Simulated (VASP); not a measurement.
# PbS in VASP: single point with PBE

Aim: the single point of PbS with PBE.

All numbers are computed with VASP 6.6.1; they aren't measurements. Logs are shortened: lines on timing, memory, paths and dates and some standing lists are left out, and cuts for length are marked.

## Step 1: The cell of the first run

The cell holds a slab with vacuum, 24 atoms: a = 8.498 Å, b = 8.498 Å, c = 24.009 Å, α = 90.00°, β = 90.00°, γ = 90.00°.

## Step 2: Single point, PBE

INCAR reads:

```
ALGO = Normal
DIPOL = 0.5 0.5 0.453
EDIFF = 1E-6
ENCUT = 520
GGA = PE
IDIPOL = 3
ISIF = 2
ISMEAR = 0
LASPH = T
LCHARG = F
LDIPOL = T
LREAL = Auto
LWAVE = F
NBANDS = 138
NELM = 60
PREC = Accurate
SIGMA = 0.05
```

KPOINTS reads:

```
k-points
0
Gamma
  2 2 1
```

POSCAR reads:

```
PbS
1.0
    8.4980431718      0.0000000000      0.0000000000
    0.0000000000      8.4980431718      0.0000000000
    0.0000000000      0.0000000000     24.0090239536
Pb S
12 12
Direct
    0.2500000000      0.2500000000      0.3332080477
    0.2500000000      0.7500000000      0.3332080477
    0.7500000000      0.2500000000      0.3332080477
    0.7500000000      0.7500000000      0.3332080477
    0.5022591162      0.4987442709      0.4527348636
    0.5027227308     -0.0017047422      0.4526823813
    0.0015736943      0.4994283062      0.4527545698
    0.0011279593     -0.0023062393      0.4527192706
    0.7528508544      0.7336582005      0.5755373265
    0.7680412818      0.2482247341      0.5732231046
    0.2676207192      0.7476198455      0.5732852855
    0.2527742415      0.2329144976      0.5732403865
    0.5000000000      0.5000000000      0.3332080477
    0.5000000000      0.0000000000      0.3332080477
    0.0000000000      0.5000000000      0.3332080477
    0.0000000000      0.0000000000      0.3332080477
    0.7501846318      0.7499073457      0.4510894464
    0.7502053626      0.2499600333      0.4519011322
    0.2502466028      0.7499766928      0.4519013682
    0.2502000253      0.2499851858      0.4518566937
    0.0003372292      0.0222701126      0.5761282194
   -0.0211471389      0.4989941659      0.5760980658
    0.4780809088     -0.0007283502      0.5761134944
    0.4998008681      0.5218060918      0.5762211296
```

Potentials or basis: VASP PAW PBE potentials, release 64 (Pb_d, S).

Started as:

```sh
> cat potpaw_PBE.64/Pb_d/POTCAR potpaw_PBE.64/S/POTCAR > POTCAR
> mpirun -np 4 vasp_std > vasp.out
```

OUTCAR:

```text
EDIFF = 1E-6
   ENCUT = 520
   GGA = PE
   ISIF = 2
   ISMEAR = 0
   LASPH = T
   LREAL = Auto
   NELM = 60
   PREC = Accurate

 ion  position               nearest neighbor table
   1  0.250  0.250  0.333-  20 2.85  14 3.00  15 3.00  16 3.00  13 3.00
   2  0.250  0.750  0.333-  19 2.85  14 3.00  15 3.00  16 3.00  13 3.00   8 4.14
   3  0.750  0.250  0.333-  18 2.85  14 3.00  15 3.00  16 3.00  13 3.00   5 4.14
   4  0.750  0.750  0.333-  17 2.83  14 3.00  15 3.00  16 3.00  13 3.00   6 4.13
   5  0.502  0.499  0.453-  13 2.87  24 2.97  18 2.98  17 3.00  20 3.01  19 3.02  11 4.10   3 4.14
[... 13 lines left out ...]
  12  0.253  0.233  0.573-  23 2.76  21 2.79  20 2.92  24 3.23  22 3.25   6 4.11   8 4.12  10 4.12
                            11 4.13
  13  0.500  0.500  0.333-   5 2.87   2 3.00   3 3.00   4 3.00   1 3.00
  14  0.500  0.000  0.333-   6 2.87   2 3.00   3 3.00   4 3.00   1 3.00
  15  0.000  0.500  0.333-   7 2.87   2 3.00   3 3.00   4 3.00   1 3.00
  16  0.000  0.000  0.333-   8 2.87   2 3.00   3 3.00   4 3.00   1 3.00
  17  0.750  0.750  0.451-   4 2.83   6 2.98   9 2.99   8 3.00   5 3.00   7 3.02
  18  0.750  0.250  0.452-   3 2.85  10 2.92   5 2.98   6 3.00   7 3.01   8 3.02
  19  0.250  0.750  0.452-   2 2.85  11 2.92   8 2.99   7 3.00   6 3.01   5 3.02
  20  0.250  0.250  0.452-   1 2.85  12 2.92   7 2.99   5 3.01   8 3.01   6 3.03
  21  0.000  0.022  0.576-  10 2.75  12 2.79   8 2.97   9 3.23  11 3.26
  22  0.979  0.499  0.576-   9 2.77  10 2.78   7 2.97  11 3.24  12 3.25
  23  0.478  0.999  0.576-  12 2.76  11 2.79   6 2.97   9 3.25  10 3.25
  24  0.500  0.522  0.576-  11 2.75   9 2.80   5 2.97  12 3.23  10 3.26

  LATTYP: Found a simple tetragonal cell.
 ALAT       =     8.4980431718
 C/A-ratio  =     2.8252414666

  Lattice vectors:

 A1 = (   8.4980431718,   0.0000000000,   0.0000000000)
 A2 = (   0.0000000000,   8.4980431718,   0.0000000000)
 A3 = (   0.0000000000,   0.0000000000,  24.0090239536)

Analysis of symmetry for initial positions (statically):
=====================================================================
 Subroutine PRICEL returns:
 Original cell was already a primitive cell.

 Routine SETGRP: Setting up the symmetry group for a
 simple tetragonal supercell.

 Subroutine GETGRP returns: Found  1 space group operations
 (whereof  1 operations were pure point group operations)
 out of a pool of 16 trial point group operations.

The static configuration has the point symmetry C_1 .

Analysis of symmetry for dynamics (positions and initial velocities):
=====================================================================
 Subroutine PRICEL returns:
 Original cell was already a primitive cell.

 Routine SETGRP: Setting up the symmetry group for a
 simple tetragonal supercell.

[... 145 lines left out ...]
   IMIX   =      4    mixing-type and parameters
     AMIX     =   0.40;   BMIX     =  1.00
     AMIX_MAG =   1.60;   BMIX_MAG =  1.00
  volume/ion in A,a.u.               =      72.24       487.53
  Fermi-wavevector in a.u.,A,eV,Ry     =   0.846853  1.600319  9.757543  0.717159
  Thomas-Fermi vector in A             =   1.962266
   LORBIT       =      0    0 simple, 1 ext, 2 COOP (PROOUT), +10 PAW based schemes
   GGA     = PE    functional components
   LHFCALC =     F    Hartree Fock is set to
   AEXX    =    0.0000 exact exchange contribution
   IVDW    =     0    specifies the selected vdW correction
   LEPSILON=     F    determine dielectric tensor
   LRPA    =     F    only Hartree local field effects (RPA)
 non-spin polarized calculation
 Gauss-broadening in eV      SIGMA  =   0.05
  energy-cutoff  :      520.00
  volume of cell :     1733.85
 maximum number of plane-waves:     46740
 NGX is ok and might be reduce to    64

 dipolmoment           0.000000      0.000000     -0.000007 electrons x Angstroem

 number of electron     240.0000046 magnetization

 dipolmoment           0.000000      0.000000      0.049298 electrons x Angstroem

 Free energy of the ion-electron system (eV)
  ---------------------------------------------------
  ext. energy  EPLUGINS =         0.00000000
  ---------------------------------------------------
  free energy    TOTEN  =      -103.09666222 eV

  energy without entropy =     -103.09666222  energy(sigma->0) =     -103.09666222

 E-fermi :  -0.7160     XC(G=0):  -4.0324

 val. band max:       -0.9405269815   @ k =   0.0000   0.0000   0.0000
 cond. band min:       0.1082685986   @ k =   0.0000   0.0000   0.0000
 fundamental gap:      1.0487955800
 Fermi energy:        -0.7160303676

 k-point     1 :       0.0000    0.0000    0.0000
  band No.  band energies     occupation
      1     -17.6738      2.00000
      2     -17.6472      2.00000
      3     -17.6391      2.00000
      4     -17.6325      2.00000
      5     -17.6144      2.00000
      6     -17.6036      2.00000
[... 529 lines left out ...]
    131       1.5825      0.00000
    132       1.5877      0.00000
 [bands above 132 left out]

------------------------ aborting loop because EDIFF is reached ----------------------------------------

 vacuum level on the upper side and lower side of the slab       (xc-potential included)        -0.020        -0.138

  FORCE on cell =-STRESS in cart. coord.  units (eV):
  Direction    XX          YY          ZZ          XY          YZ          ZX
  --------------------------------------------------------------------------------------
  -------------------------------------------------------------------------------------
  Total       -1.5197367     -1.4944738     -0.6635499     -0.4056309     -0.0517995     -0.0136646
  in kB       -1.4043215     -1.3809773     -0.6131571     -0.3748256     -0.0478657     -0.0126268
  external PRESSURE =      -1.1328187 kB  Pullay stress =       0.0000000 kB

 VOLUME and BASIS-vectors are now :
 -----------------------------------------------------------------------------
  energy-cutoff  :      520.00
  volume of cell :     1733.85
      direct lattice vectors                 reciprocal lattice vectors
     8.498043172  0.000000000  0.000000000     0.117674149  0.000000000  0.000000000
     0.000000000  8.498043172  0.000000000     0.000000000  0.117674149  0.000000000
     0.000000000  0.000000000 24.009023954     0.000000000  0.000000000  0.041651006

 POSITION                                       TOTAL-FORCE (eV/Angst)
 -----------------------------------------------------------------------------------
      2.12451      2.12451      8.00000         0.013586     -0.043194      0.017170
      2.12451      6.37353      8.00000         0.045635     -0.013344      0.006210
      6.37353      2.12451      8.00000         0.047430     -0.012163      0.004860
      6.37353      6.37353      8.00000         0.015128     -0.041628     -0.026454
      4.26822      4.23835     10.86972        -0.011384     -0.011658      0.023058
      4.27216      8.48356     10.86846        -0.014278      0.009718      0.022274
[... 16 lines left out ...]
      4.06275      8.49185     13.83192         0.017203     -0.004886     -0.039547
      4.24733      4.43433     13.83451         0.051751      0.034703     -0.035181
 -----------------------------------------------------------------------------------
    total drift:                                0.002696     -0.000949     -0.033912

  FREE ENERGIE OF THE ION-ELECTRON SYSTEM (eV)
  ---------------------------------------------------
  free  energy   TOTEN  =      -103.0966622194 eV

  energy  without entropy=     -103.0966622194  energy(sigma->0) =     -103.09666222

 vacuum level on the upper side and lower side of the slab         3.568         3.447
```

OSZICAR:

```text
N       E                     dE             d eps       ncg     rms          rms(c)
DAV:   1     0.255993307586E+04    0.25599E+04   -0.99244E+04  1328   0.144E+03
DAV:   2     0.252599658585E+03   -0.23073E+04   -0.22516E+04  1328   0.388E+02
DAV:   3    -0.910327272152E+02   -0.34363E+03   -0.33747E+03  1432   0.193E+02
DAV:   4    -0.109606287975E+03   -0.18574E+02   -0.18380E+02  1320   0.482E+01
[... 19 lines left out ...]
DAV:  24    -0.103096651721E+03   -0.21546E-04   -0.10200E-06   804   0.126E-03    0.518E-04
DAV:  25    -0.103096658139E+03   -0.64178E-05   -0.17322E-07   768   0.106E-03    0.350E-04
DAV:  26    -0.103096660675E+03   -0.25361E-05   -0.98391E-08   748   0.737E-04    0.177E-04
DAV:  27    -0.103096662006E+03   -0.13303E-05   -0.59262E-08   740   0.624E-04    0.964E-05
DAV:  28    -0.103096662219E+03   -0.21388E-06   -0.12190E-08   752   0.499E-04
   1 F= -.10309666E+03 E0= -.10309666E+03  d E =-.130750E-10
```

Wall time 8 min (4 MPI ranks of Intel Xeon Platinum 8488C (Sapphire Rapids), shared host); peak memory 0.61 GiB.

Results:

* Free energy: -103.0967 eV
* Largest force: 0.123 eV/Å
* Band gap on the k mesh: 1.05 eV

Forces on the atoms (eV/Å):
```
Pb   0.014 -0.043  0.017
Pb   0.046 -0.013  0.006
Pb   0.047 -0.012  0.005
Pb   0.015 -0.042 -0.026
Pb  -0.011 -0.012  0.023
Pb  -0.014  0.010  0.022
Pb   0.016 -0.011  0.014
Pb   0.014  0.010  0.018
Pb  -0.004 -0.063 -0.091
Pb  -0.019 -0.015  0.041
Pb  -0.001  0.007  0.037
Pb   0.007 -0.012  0.036
S   -0.017  0.041 -0.005
S   -0.049  0.017 -0.009
S   -0.041  0.009 -0.006
S   -0.009  0.050 -0.007
S    0.002  0.002  0.123
S    0.001  0.002 -0.021
S   -0.002  0.000 -0.021
S   -0.002  0.002 -0.016
S   -0.017 -0.021 -0.038
S   -0.043  0.064 -0.027
S    0.017 -0.005 -0.040
S    0.052  0.035 -0.035
```

Levels at points of the mesh, in eV from the valence-band top:
```
           k point  band 118  band 119  band 120  band 121  band 122  band 123
(0.00, 0.00, 0.00)     -0.14     -0.02      0.00      1.05      1.06      1.30
(0.50, 0.00, 0.00)     -0.76     -0.61     -0.61      1.68      1.71      1.91
(0.00, 0.50, 0.00)     -0.77     -0.61     -0.61      1.68      1.71      1.91
(0.50, 0.50, 0.00)     -0.49     -0.49     -0.31      1.69      1.79      1.80
```

Caveat: spin-orbit coupling is left out, which moves the levels of the heavy elements.
